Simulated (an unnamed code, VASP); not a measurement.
## Hf7O16 in VASP and in the unnamed code

```xyz
23
Lattice="-5.0439 -5.0439 0.0000 -5.0439 0.0000 -5.0439 0.0000 -5.0439 -5.0439" Properties=species:S:1:pos:R:3 pbc="T T T"
Hf   -2.5220   -5.0439   -2.5220
Hf   -2.5220   -2.5220   -5.0439
Hf   -5.0439   -5.0439   -5.0439
Hf    0.0000   -5.0439   -5.0439
Hf   -2.5220   -7.5659   -5.0439
Hf   -2.5220   -5.0439   -7.5659
Hf   -5.0439   -7.5659   -7.5659
O    -3.8076   -3.7583   -3.7583
O    -6.3846   -6.2251   -3.8627
O    -6.3846   -3.8627   -6.2251
O    -8.7471   -6.2251   -6.2251
O    -3.8076   -6.3296   -6.3296
O    -6.2802   -8.8022   -6.3296
O    -6.2802   -6.3296   -8.8022
O    -8.7471   -8.9066   -8.9066
O    -1.3407   -1.1812   -1.1812
O    -3.8076   -3.7583   -1.2857
O    -3.8076   -1.2857   -3.7583
O    -6.2802   -3.7583   -3.7583
O    -1.3407   -3.8627   -3.8627
O    -3.7032   -6.2251   -3.8627
O    -3.7032   -3.8627   -6.2251
O    -6.2802   -6.3296   -6.3296
```

Alike in both runs: functional PBEsol; k mesh 4 × 4 × 4; occupations gaussian, width 0.05 eV; no spin polarisation.

The unnamed code relaxed the structure, and its values are those at the end. VASP's run is a single point on that final structure, the one shown.

|  | VASP | unnamed code |
| --- | --- | --- |
| version | VASP 6.6.1 | unnamed code |
| potentials or method | VASP PAW PBE potentials, release 64 (Hf_pv, O) | scalar-relativistic, plane waves, PAW |
| plane-wave cutoff (eV) | 520 | 420 |
| valence electrons in the cell | 166 | 278 |

```csv
,VASP,unnamed code,unnamed code less VASP
gap on the k mesh at the Fermi level (eV),none,none,-
pressure (GPa),-0.6,2.4,+3.03
rms of the force components (eV/Å),0.025,0.000,-0.0249
```

VASP's potentials were made for PBE, not for PBEsol. A gap of «none» marks a metal or a gap that the smearing closes. VASP's potentials hold 166 valence electrons a cell and the unnamed code's 278, so a difference there can come from the potentials and not from the codes. The unnamed code's warnings: stress scf threshold loose.

Neither program's run includes spin-orbit coupling.

How long it took:

|  | VASP | unnamed code |
| --- | --- | --- |
| wall time | not given | 38 s |
| run on | 1 core | 4 threads |
| processor | Intel Xeon 6975P-C (Granite Rapids) | Arm Neoverse V2 |
| launch command | `mpirun -np 1 vasp_std > vasp.out` | `dft run input.yaml --threads 4 --pin off --max-ram 9216MiB --backend cpu --events-out ev --progress --plain --runs-dir out` |

Each run was timed once on a shared host, so it is rough. The unnamed code's time covers its whole relaxation, of 5 steps. The unnamed code was a development build.
